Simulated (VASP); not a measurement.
# PbS (P4/nmm) in VASP: notebook

The runs below take PbS through single point, with PBE+D3(BJ).

All numbers are computed with VASP 6.6.1; they aren't measurements. Logs are shortened: lines on timing, memory, paths and dates and some standing lists are left out, and cuts for length are marked.

## (1) The cell of the first run

It takes space group P4/nmm (No. 129, tetragonal). Conventional cell: a = 4.196 Å, b = 4.196 Å, c = 12.619 Å, α = 90.00°, β = 90.00°, γ = 90.00°. Pb (site symmetry 4mm) has 6 S at 2.97 to 3.72 Å within 3.9 Å. Pb (site symmetry 4mm) has 6 S at 2.97 Å within 3.9 Å. S (site symmetry 4mm) has 6 Pb at 2.97 to 3.72 Å within 3.9 Å. Within 3.9 Å of S (site symmetry 4mm) lie 6 Pb at 2.97 Å.

## (2) Single point, PBE+D3(BJ) (the distance across one plane changed)

Input file INCAR:

```
SYSTEM = PbS
PREC = Accurate
ENCUT = 520
EDIFF = 1E-6
ISMEAR = 0
SIGMA = 0.03
LREAL = .False.
LASPH = .True.
NELM = 80
ALGO = Normal
ISIF = 2
LWAVE = .False.
LCHARG = .False.
GGA = PE
IVDW = 12
NBANDS = 50
```

Input file KPOINTS:

```
Automatic mesh
0
Gamma
  8 8 3
  0 0 0
```

Input file POSCAR:

```
PbS
1.0
   -2.9671314639     -2.9671314639      0.0000000000
    2.9671314639     -2.9671314639      0.0000000000
    0.0000000000      0.0000000000     12.6185258554
Pb S
4 4
Direct
    0.5000000000      0.5000000000      0.1175704475
    0.0000000000      0.0000000000      0.3527113426
    0.5000000000      0.5000000000      0.5878522376
    0.0000000000      0.0000000000      0.8229931327
    0.0000000000      0.0000000000      0.1175704475
    0.5000000000      0.5000000000      0.3527113426
    0.0000000000      0.0000000000      0.5878522376
    0.5000000000      0.5000000000      0.8229931327
```

Potentials or basis: VASP PAW PBE potentials, release 64 (Pb_d, S).

Started as:

```
> cat potpaw_PBE.64/Pb_d/POTCAR potpaw_PBE.64/S/POTCAR > POTCAR
> mpirun -np 1 vasp_std > vasp.out
```

OUTCAR:

```text
SYSTEM = PbS
   PREC = Accurate
   ENCUT = 520
   EDIFF = 1E-6
   ISMEAR = 0
   LREAL = .False.
   LASPH = .True.
   NELM = 80
   ISIF = 2
   GGA = PE
   IVDW = 12
 IVDW          = 12

 ion  position               nearest neighbor table
   1  0.500  0.500  0.118-   5 2.97   5 2.97   5 2.97   5 2.97   6 2.97
   2  0.000  0.000  0.353-   7 2.97   6 2.97   6 2.97   6 2.97   6 2.97   5 2.97
   3  0.500  0.500  0.588-   6 2.97   7 2.97   7 2.97   7 2.97   7 2.97   8 2.97
   4  0.000  0.000  0.823-   8 2.97   8 2.97   8 2.97   8 2.97   7 2.97
   5  0.000  0.000  0.118-   1 2.97   1 2.97   1 2.97   1 2.97   2 2.97
   6  0.500  0.500  0.353-   3 2.97   2 2.97   2 2.97   2 2.97   2 2.97   1 2.97
   7  0.000  0.000  0.588-   2 2.97   3 2.97   3 2.97   3 2.97   3 2.97   4 2.97
   8  0.500  0.500  0.823-   4 2.97   4 2.97   4 2.97   4 2.97   3 2.97

  LATTYP: Found a simple tetragonal cell.
 ALAT       =     4.1961575576
 C/A-ratio  =     3.0071620720

  Lattice vectors:

 A1 = (  -2.9671314639,  -2.9671314639,   0.0000000000)
 A2 = (   2.9671314639,  -2.9671314639,   0.0000000000)
 A3 = (   0.0000000000,   0.0000000000,  12.6185258554)

Analysis of symmetry for initial positions (statically):
=====================================================================
 Subroutine PRICEL returns:
 Original cell was already a primitive cell.

 Routine SETGRP: Setting up the symmetry group for a
 simple tetragonal supercell.

 Subroutine GETGRP returns: Found 16 space group operations
 (whereof  8 operations were pure point group operations)
 out of a pool of 16 trial point group operations.

The static configuration has the point symmetry C_4v.
 The point group associated with its full space group is D_4h.

Analysis of symmetry for dynamics (positions and initial velocities):
=====================================================================
 Subroutine PRICEL returns:
 Original cell was already a primitive cell.

 Routine SETGRP: Setting up the symmetry group for a
 simple tetragonal supercell.

 Subroutine GETGRP returns: Found 16 space group operations
 (whereof  8 operations were pure point group operations)
 out of a pool of 16 trial point group operations.

The dynamic configuration has the point symmetry C_4v.
 The point group associated with its full space group is D_4h.

 Subroutine INISYM returns: Found 16 space group operations
 (whereof  8 operations are pure point group operations),
 and found     1 'primitive' translations

----------------------------------------------------------------------------------------

                                     Primitive cell

  volume of cell :     222.1837

  direct lattice vectors                    reciprocal lattice vectors
    -2.967131464 -2.967131464  0.000000000    -0.168512924 -0.168512924  0.000000000
     2.967131464 -2.967131464  0.000000000     0.168512924 -0.168512924  0.000000000
     0.000000000  0.000000000 12.618525855     0.000000000  0.000000000  0.079248560

  length of vectors
     4.196157558  4.196157558 12.618525855     0.238313263  0.238313263  0.079248560

  position of ions in fractional coordinates (direct lattice)
     0.500000000  0.500000000  0.117570448
     0.000000000  0.000000000  0.352711343
     0.500000000  0.500000000  0.587852238
     0.000000000  0.000000000  0.822993133
     0.000000000  0.000000000  0.117570448
     0.500000000  0.500000000  0.352711343
     0.000000000  0.000000000  0.587852238
     0.500000000  0.500000000  0.822993133

  ion indices of the primitive-cell ions
   primitive index   ion index
                 1           1
                 2           2
                 3           3
                 4           4
                 5           5
                 6           6
                 7           7
                 8           8

----------------------------------------------------------------------------------------

 KPOINTS: Automatic mesh

Automatic generation of k-mesh.
 Grid dimensions read from file:
 generate k-points for:    8    8    3

 Generating k-lattice:

  Cartesian coordinates                     Fractional coordinates (reciprocal lattice)
    -0.021064116 -0.021064116  0.000000000     0.125000000  0.000000000  0.000000000
     0.021064116 -0.021064116  0.000000000     0.000000000  0.125000000  0.000000000
     0.000000000  0.000000000  0.026416187     0.000000000  0.000000000  0.333333333

  Length of vectors
     0.029789158  0.029789158  0.026416187

  Shift w.r.t. Gamma in fractional coordinates (k-lattice)
     0.000000000  0.000000000  0.000000000

 Subroutine IBZKPT returns following result:
 ===========================================

 Found     30 irreducible k-points:

 Following reciprocal coordinates:
            Coordinates               Weight
  0.000000  0.000000  0.000000      1.000000
  0.125000  0.000000  0.000000      4.000000
  0.250000  0.000000  0.000000      4.000000
  0.375000  0.000000  0.000000      4.000000
  0.500000  0.000000  0.000000      2.000000
  0.125000  0.125000  0.000000      4.000000
[... 16 lines left out ...]
  0.375000  0.125000  0.333333     16.000000
  0.500000  0.125000  0.333333      8.000000
 [... further k-points ...]
   k-points           NKPTS =     30   k-points in BZ     NKDIM =     30   number of bands    NBANDS=     50
   number of dos      NEDOS =    301   number of ions     NIONS =      8
   total plane-waves  NPLWV =  98304
   dimension x,y,z NGX =    32 NGY =   32 NGZ =   96
   dimension x,y,z NGXF=    64 NGYF=   64 NGZF=  192
   ions per type =               4   4
   NGX,Y,Z   is equivalent  to a cutoff of  12.68, 12.68, 12.65 a.u.
   NGXF,Y,Z  is equivalent  to a cutoff of  25.36, 25.36, 25.30 a.u.
 SYSTEM =  PbS
   PREC   = accura    normal or accurate (medium, high low for compatibility)
   ISTART =      0    job   : 0-new  1-cont  2-samecut
   ICHARG =      2    charge: 1-file 2-atom 10-const
   ISPIN  =      1    spin polarized calculation?
   LNONCOLLINEAR =      F non collinear calculations
   LSORBIT =      F    spin-orbit coupling
   LASPH  =      T    aspherical Exc in radial PAW
   ENCUT  =  520.0 eV  38.22 Ry    6.18 a.u.   7.80  7.80 23.46*2*pi/ulx,y,z
   NELM   =     80;   NELMIN=  2; NELMDL= -5     # of ELM steps
   EDIFF  = 0.1E-05   stopping-criterion for ELM
   LREAL  =      F    real-space projection
   EDIFFG = 0.1E-04   stopping-criterion for IOM
   NSW    =      0    number of steps for IOM
   IBRION =     -1    ionic relax: 0-MD 1-quasi-New 2-CG
   NFREE  =      0    steps in history (QN), initial steepest desc. (CG)
   ISIF   =      2    stress and relaxation
   ISYM   =      2    0-nonsym 1-usesym 2-fastsym
   POTIM  = 0.5000    time-step for ionic-motion
   TEBEG  =    0.0;   TEEND  =   0.0 temperature during run
   PSTRESS=    0.0 pullay stress
   NELECT =      80.0000    total number of electrons
   NUPDOWN=      -1.0000    fix difference up-down
   EMIN   =  10.00;   EMAX   =-10.00  energy-range for DOS
   EFERMI =   0.00;   METHOD = LEGACY
   ISMEAR =     0;   SIGMA  =   0.03  broadening in eV -4-tet -1-fermi 0-gaus
   EFERMI_NEDOS =   21; number of points for ismear=-14 and -15
   IALGO  =     38    algorithm
   IMIX   =      4    mixing-type and parameters
     AMIX     =   0.40;   BMIX     =  1.00
     AMIX_MAG =   1.60;   BMIX_MAG =  1.00
  volume/ion in A,a.u.               =      27.77       187.42
  Fermi-wavevector in a.u.,A,eV,Ry     =   1.164664  2.200896 18.455526  1.356443
  Thomas-Fermi vector in A             =   2.301200
   LORBIT       =      0    0 simple, 1 ext, 2 COOP (PROOUT), +10 PAW based schemes
   GGA     = PE    functional components
   LHFCALC =     F    Hartree Fock is set to
   AEXX    =    0.0000 exact exchange contribution
   IVDW    =    12    specifies the selected vdW correction
   LEPSILON=     F    determine dielectric tensor
   LRPA    =     F    only Hartree local field effects (RPA)
 non-spin polarized calculation
 Gauss-broadening in eV      SIGMA  =   0.03
  energy-cutoff  :      520.00
  volume of cell :      222.18
 maximum number of plane-waves:      6004
 NGX is ok and might be reduce to    32

 number of electron      79.9999994 magnetization

 Free energy of the ion-electron system (eV)
  ---------------------------------------------------
  ext. energy  EPLUGINS =         0.00000000
  ---------------------------------------------------
  free energy    TOTEN  =       -34.82201411 eV

  energy without entropy =      -34.82201411  energy(sigma->0) =      -34.82201411

 E-fermi :   5.1541     XC(G=0):  -9.3462

 val. band max:        4.9747906053   @ k =   0.5000   0.0000   0.0000
 cond. band min:       5.6724556235   @ k =   0.5000   0.0000   0.0000
 fundamental gap:      0.6976650182
 Fermi energy:         5.1541348275

 k-point     1 :       0.0000    0.0000    0.0000
  band No.  band energies     occupation
      1     -11.8083      2.00000
      2     -11.7784      2.00000
      3     -11.7160      2.00000
      4     -11.7012      2.00000
      5     -11.7012      2.00000
      6     -11.6942      2.00000
[... 42 lines left out ...]
     49      10.1941      0.00000
     50      10.2293      0.00000

 k-point     2 :       0.1250    0.0000    0.0000
  band No.  band energies     occupation
      1     -11.7992      2.00000
      2     -11.7722      2.00000
      3     -11.7115      2.00000
      4     -11.7025      2.00000
      5     -11.7005      2.00000
      6     -11.6969      2.00000
[... 42 lines left out ...]
     49       9.5930      0.00000
     50       9.9687      0.00000

 k-point     3 :       0.2500    0.0000    0.0000
  band No.  band energies     occupation
      1     -11.7773      2.00000
      2     -11.7584      2.00000
      3     -11.7079      2.00000
      4     -11.7025      2.00000
      5     -11.6995      2.00000
      6     -11.6990      2.00000
[... 42 lines left out ...]
     49       8.8308      0.00000
     50       9.0127      0.00000

 k-point     4 :       0.3750    0.0000    0.0000
  band No.  band energies     occupation
      1     -11.7552      2.00000
      2     -11.7465      2.00000
      3     -11.7108      2.00000
      4     -11.7081      2.00000
      5     -11.6990      2.00000
      6     -11.6990      2.00000
[... 999 lines left out ...]
 k-point    23 :       0.3750    0.1250    0.3333
  band No.  band energies     occupation
      1     -11.7533      2.00000
      2     -11.7475      2.00000
      3     -11.7111      2.00000
      4     -11.7087      2.00000
      5     -11.7034      2.00000
      6     -11.7019      2.00000
[... 42 lines left out ...]
     49       8.6814      0.00000
     50       8.7363      0.00000

 k-point    24 :       0.5000    0.1250    0.3333
  band No.  band energies     occupation
      1     -11.7444      2.00000
      2     -11.7444      2.00000
      3     -11.7120      2.00000
      4     -11.7120      2.00000
      5     -11.7040      2.00000
      6     -11.7040      2.00000
[... 42 lines left out ...]
     49       8.3930      0.00000
     50       8.3937      0.00000

 [... further k-points ...]

------------------------ aborting loop because EDIFF is reached ----------------------------------------

 Edisp (eV)   -2.61526

 E8    (eV) :    -1.1798

  FORCE on cell =-STRESS in cart. coord.  units (eV):
  Direction    XX          YY          ZZ          XY          YZ          ZX
  --------------------------------------------------------------------------------------
  -------------------------------------------------------------------------------------
  Total      -0.78637    -0.78637    -4.47326     0.00000     0.00000     0.00000
  in kB      -5.67058    -5.67058   -32.25687     0.00000     0.00000     0.00000
  external pressure =      -14.53 kB  Pullay stress =        0.00 kB

 VOLUME and BASIS-vectors are now :
 -----------------------------------------------------------------------------
  energy-cutoff  :      520.00
  volume of cell :      222.18
      direct lattice vectors                 reciprocal lattice vectors
    -2.967131464 -2.967131464  0.000000000    -0.168512924 -0.168512924  0.000000000
     2.967131464 -2.967131464  0.000000000     0.168512924 -0.168512924  0.000000000
     0.000000000  0.000000000 12.618525855     0.000000000  0.000000000  0.079248560

 POSITION                                       TOTAL-FORCE (eV/Angst)
 -----------------------------------------------------------------------------------
      0.00000     -2.96713      1.48357        -0.000000     -0.000000     -0.072524
      0.00000      0.00000      4.45070         0.000000      0.000000     -0.285197
      0.00000     -2.96713      7.41783        -0.000000     -0.000000      0.285197
      0.00000      0.00000     10.38496         0.000000      0.000000      0.072524
      0.00000      0.00000      1.48357        -0.000000     -0.000000     -0.003334
      0.00000     -2.96713      4.45070        -0.000000     -0.000000     -0.317249
      0.00000      0.00000      7.41783         0.000000      0.000000      0.317249
      0.00000     -2.96713     10.38496         0.000000      0.000000      0.003334
 -----------------------------------------------------------------------------------
    total drift:                               -0.000000      0.000000      0.000054

  FREE ENERGIE OF THE ION-ELECTRON SYSTEM (eV)
  ---------------------------------------------------
  free  energy   TOTEN  =       -37.4372780979 eV

  energy  without entropy=      -37.4372780979  energy(sigma->0) =      -37.43727810
```

Wall time 3 min (1 thread of Intel Xeon Platinum 8488C (Sapphire Rapids), shared host); peak memory 0.45 GiB.

What came out:

* Free energy: -37.4373 eV
* Pressure: -1.5 GPa
* Largest force: 0.317 eV/Å
* Band gap on the k mesh: 0.70 eV
* Dispersion energy per atom: -0.327 eV

Forces in eV/Å, atoms in the order of the input:
```
Pb   0.000  0.000 -0.073
Pb   0.000  0.000 -0.285
Pb   0.000  0.000  0.285
Pb   0.000  0.000  0.073
S    0.000  0.000 -0.003
S    0.000  0.000 -0.317
S    0.000  0.000  0.317
S    0.000  0.000  0.003
```

Stress tensor (GPa, compression positive):
```
-0.57  0.00  0.00
 0.00 -0.57  0.00
 0.00  0.00 -3.23
```

Levels at points of the mesh, in eV from the valence-band top:
```csv
k point,band 37,band 38,band 39,band 40,band 41,band 42,band 43,band 44
"(0.00, 0.00, 0.00)",-1.97,-1.97,-1.61,-1.42,2.00,3.01,4.20,4.52
"(0.50, 0.00, 0.00)",-0.43,-0.43,0.00,0.00,0.70,0.70,1.57,1.57
"(0.50, 0.50, 0.00)",-2.83,-2.83,-1.03,-1.03,2.26,2.26,4.16,4.16
```

Caveat: the cell differs from its parent crystal (the distance across one plane changed); spin-orbit coupling is left out, which moves the levels of the heavy elements. A k mesh can miss the band edges.

## (3) Single point, PBE+D3(BJ) (the distance across one plane changed)

Input file INCAR:

```
  PREC = Accurate
  ENCUT = 520
  EDIFF = 1E-7
  ISMEAR = 0
  SIGMA = 0.03
  LREAL = F
  LASPH = T
  NELM = 80
  ALGO = Normal
  ISIF = 2
  LWAVE = F
  LCHARG = F
  GGA = PE
  IVDW = 12
  NBANDS = 50
```

Input file KPOINTS:

```
Automatic mesh
0
Gamma
  8 8 3
```

Input file POSCAR:

```
PbS
1.0
   -2.9671314639     -2.9671314639      0.0000000000
    2.9671314639     -2.9671314639      0.0000000000
    0.0000000000      0.0000000000     12.8685258554
Pb S
4 4
Direct
    0.5000000000      0.5000000000      0.1152863777
    0.0000000000      0.0000000000      0.3458591330
    0.5000000000      0.5000000000      0.5764318884
    0.0000000000      0.0000000000      0.8070046437
    0.0000000000      0.0000000000      0.1152863777
    0.5000000000      0.5000000000      0.3458591330
    0.0000000000      0.0000000000      0.5764318884
    0.5000000000      0.5000000000      0.8070046437
```

Potentials or basis: VASP PAW PBE potentials, release 64 (Pb_d, S).

Started as:

```
> cat potpaw_PBE.64/Pb_d/POTCAR potpaw_PBE.64/S/POTCAR > POTCAR
> mpirun -np 1 vasp_std > vasp.out
```

It took 3.5 min on 1 thread of Intel Xeon Platinum 8488C (Sapphire Rapids), shared host; peak memory 0.45 GiB.

Results (log left out):

* Free energy: -37.3131 eV
* Pressure: -1.5 GPa
* Largest force: 0.357 eV/Å
* Band gap on the k mesh: 0.78 eV
* Dispersion energy per atom: -0.321 eV

Forces in eV/Å, atoms in the order of the input:
```
Pb   0.000  0.000  0.006
Pb   0.000  0.000 -0.321
Pb   0.000  0.000  0.321
Pb   0.000  0.000 -0.006
S    0.000  0.000  0.066
S    0.000  0.000 -0.357
S    0.000  0.000  0.357
S    0.000  0.000 -0.066
```

Stress tensor (GPa, compression positive):
```
-0.61  0.00  0.00
 0.00 -0.61  0.00
 0.00  0.00 -3.19
```

Levels at points of the mesh, in eV from the valence-band top:
```tsv
k point	band 37	band 38	band 39	band 40	band 41	band 42	band 43	band 44
(0.00, 0.00, 0.00)	-1.94	-1.94	-1.52	-1.33	1.92	3.15	4.25	4.37
(0.50, 0.00, 0.00)	-0.37	-0.37	0.00	0.00	0.78	0.78	1.60	1.60
(0.50, 0.50, 0.00)	-2.72	-2.72	-1.04	-1.04	2.32	2.32	4.24	4.24
```

Caveat: the cell differs from its parent crystal (the distance across one plane changed); spin-orbit coupling is left out, which moves the levels of the heavy elements. A k mesh can miss the band edges.
